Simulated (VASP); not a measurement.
ZrS2: single point with PBE

The system is ZrS2.

```
Zr S
1.0
    11.07415    0.00000    0.00000
    -5.53707    9.59049    0.00000
     0.00000    0.00000   12.08215
Zr S
18 36
Direct
  0.00000 0.00000 0.00000
  0.00000 0.00000 0.50000
  0.00000 0.33333 0.00000
  0.00000 0.33333 0.50000
  0.00000 0.66667 0.00000
  0.00000 0.66667 0.50000
  0.33333 0.00000 0.00000
  0.33333 0.00000 0.50000
  0.33333 0.33333 0.00000
  0.33333 0.33333 0.50000
  0.33333 0.66667 0.00000
  0.33333 0.66667 0.50000
  0.66667 0.00000 0.00000
  0.66667 0.00000 0.50000
  0.66667 0.33333 0.00000
  0.66667 0.33333 0.50000
  0.66667 0.66667 0.00000
  0.66667 0.66667 0.50000
  0.22222 0.11111 0.38105
  0.22222 0.11111 0.88104
  0.22222 0.44444 0.38105
  0.22222 0.44444 0.88104
  0.22222 0.77778 0.38105
  0.22222 0.77778 0.88104
  0.55556 0.11111 0.38105
  0.55556 0.11111 0.88104
  0.55556 0.44444 0.38105
  0.55556 0.44444 0.88104
  0.55556 0.77778 0.38105
  0.55556 0.77778 0.88104
  0.88889 0.11111 0.38105
  0.88889 0.11111 0.88104
  0.88889 0.44444 0.38105
  0.88889 0.44444 0.88104
  0.88889 0.77778 0.38105
  0.88889 0.77778 0.88104
  0.11111 0.22222 0.11896
  0.11111 0.22222 0.61896
  0.11111 0.55556 0.11896
  0.11111 0.55556 0.61896
  0.11111 0.88889 0.11896
  0.11111 0.88889 0.61896
  0.44444 0.22222 0.11896
  0.44444 0.22222 0.61896
  0.44444 0.55556 0.11896
  0.44444 0.55556 0.61896
  0.44444 0.88889 0.11896
  0.44444 0.88889 0.61896
  0.77778 0.22222 0.11896
  0.77778 0.22222 0.61896
  0.77778 0.55556 0.11896
  0.77778 0.55556 0.61896
  0.77778 0.88889 0.11896
  0.77778 0.88889 0.61896
```

```yaml
Program: VASP 6.6.1
Task: single point
Functional: PBE
Potentials_or_basis: VASP PAW PBE potentials, release 64 (Zr_sv, S)
Cutoff: 500 eV
k_mesh: 3 × 3 × 1
Occupations: gaussian, width 0.05 eV
Spin: no spin polarisation
```

The pressure is 0.5 GPa and the largest force is 0.041 eV/Å. The band gap on the k mesh is 1.06 eV.

Forces on the atoms (eV/Å):
```
Zr   0.000  0.000  0.000
Zr   0.000  0.000  0.000
Zr   0.000  0.000  0.000
Zr   0.000  0.000  0.000
Zr   0.000  0.000  0.000
Zr   0.000  0.000  0.000
Zr   0.000  0.000  0.000
Zr   0.000  0.000  0.000
Zr   0.000  0.000  0.000
Zr   0.000  0.000  0.000
Zr   0.000  0.000  0.000
Zr   0.000  0.000  0.000
Zr   0.000  0.000  0.000
Zr   0.000  0.000  0.000
Zr   0.000  0.000  0.000
Zr   0.000  0.000  0.000
Zr   0.000  0.000  0.000
Zr   0.000  0.000  0.000
S    0.000  0.000 -0.041
S    0.000  0.000 -0.041
S    0.000  0.000 -0.041
S    0.000  0.000 -0.041
S    0.000  0.000 -0.041
S    0.000  0.000 -0.041
S    0.000  0.000 -0.041
S    0.000  0.000 -0.041
S    0.000  0.000 -0.041
S    0.000  0.000 -0.041
S    0.000  0.000 -0.041
S    0.000  0.000 -0.041
S    0.000  0.000 -0.041
S    0.000  0.000 -0.041
S    0.000  0.000 -0.041
S    0.000  0.000 -0.041
S    0.000  0.000 -0.041
S    0.000  0.000 -0.041
S    0.000  0.000  0.041
S    0.000  0.000  0.041
S    0.000  0.000  0.041
S    0.000  0.000  0.041
S    0.000  0.000  0.041
S    0.000  0.000  0.041
S    0.000  0.000  0.041
S    0.000  0.000  0.041
S    0.000  0.000  0.041
S    0.000  0.000  0.041
S    0.000  0.000  0.041
S    0.000  0.000  0.041
S    0.000  0.000  0.041
S    0.000  0.000  0.041
S    0.000  0.000  0.041
S    0.000  0.000  0.041
S    0.000  0.000  0.041
S    0.000  0.000  0.041
```

Stress tensor (GPa, compression positive):
```
0.11 0.00 0.00
0.00 0.11 0.00
0.00 0.00 1.21
```

Levels at points of the mesh, in eV from the valence-band top:
```
           k point  band 213  band 214  band 215  band 216  band 217  band 218  band 219  band 220
(0.00, 0.00, 0.00)     -0.19     -0.09     -0.09     -0.05      1.23      1.23      1.23      1.23
```

Wall time 23 min on 4 MPI ranks on AMD EPYC 7R43 64-Core Processor (Zen 3) (shared host), peak memory 0.8 GiB a rank.

Caveat: the k points lie up to 0.52 Å⁻¹ apart; this functional lacks dispersion, which binds layers or chains, so the pressure and a relaxed spacing across them are unreliable. A k mesh can miss the band edges.
